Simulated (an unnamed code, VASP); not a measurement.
**Sr2TiPd3: VASP beside the unnamed code**

```
Sr Ti Pd
1.0
     5.94675    0.00000    0.00000
    -2.97337    5.15003    0.00000
     0.00000    0.00000    4.75234
Sr Ti Pd
2 1 3
Direct
  0.33333 0.66667 0.50000
  0.66667 0.33333 0.50000
  0.00000 0.00000 0.50000
  0.50000 0.00000 0.00000
  0.00000 0.50000 0.00000
  0.50000 0.50000 0.00000
```

Alike in both runs: task single point; functional PBE; k mesh 3 × 3 × 4; occupations gaussian, width 0.1 eV; collinear spin.

```csv
,VASP,unnamed code
version,VASP 6.6.1,unnamed code
potentials or method,"VASP PAW PBE potentials, release 64 (Sr_sv, Ti_sv, Pd)","scalar-relativistic, plane waves, PAW"
plane-wave cutoff (eV),520,420
valence electrons in the cell,62,86
```

```csv
,VASP,unnamed code,unnamed code less VASP
gap on the k mesh at the Fermi level (eV),none,none,-
pressure (GPa),0.3,0.9,+0.58
"traceless stress, the component that is largest in VASP (GPa)",1.03,-0.54,-1.563
net moment per atom (μB),0.00,0.49,+0.490
size of the moment on the site where the two differ most (μB),0.00,2.15,+2.147
```

The net moments are unlike, so the other rows may belong to different states. Site moments also hang on the region over which each program counts them. A gap of «none» marks a metal or a gap that the smearing closes. VASP's potentials hold 62 valence electrons a cell and the unnamed code's 86, so a difference there can come from the potentials and not from the codes.

The k mesh is coarse, so the values compare programs but aren't converged.

How long it took:

|  | VASP | unnamed code |
| --- | --- | --- |
| wall time | not given | 5.4 s |
| run on | 1 core | 1 thread |
| processor | Intel Xeon Platinum 8488C (Sapphire Rapids) | AMD EPYC 9R45 (Zen 5) |
| launch command | `mpirun -np 1 vasp_std > vasp.out` | `dft run input.yaml --threads 1 --pin off --max-ram 2560MiB --backend cpu --events-out ev --progress --plain --runs-dir out` |

Each time is that of a single run on a host shared with other jobs, which can slow it. A run may also have computed things that aren't shown. The unnamed code was a development build. These times show the scale of the cost.
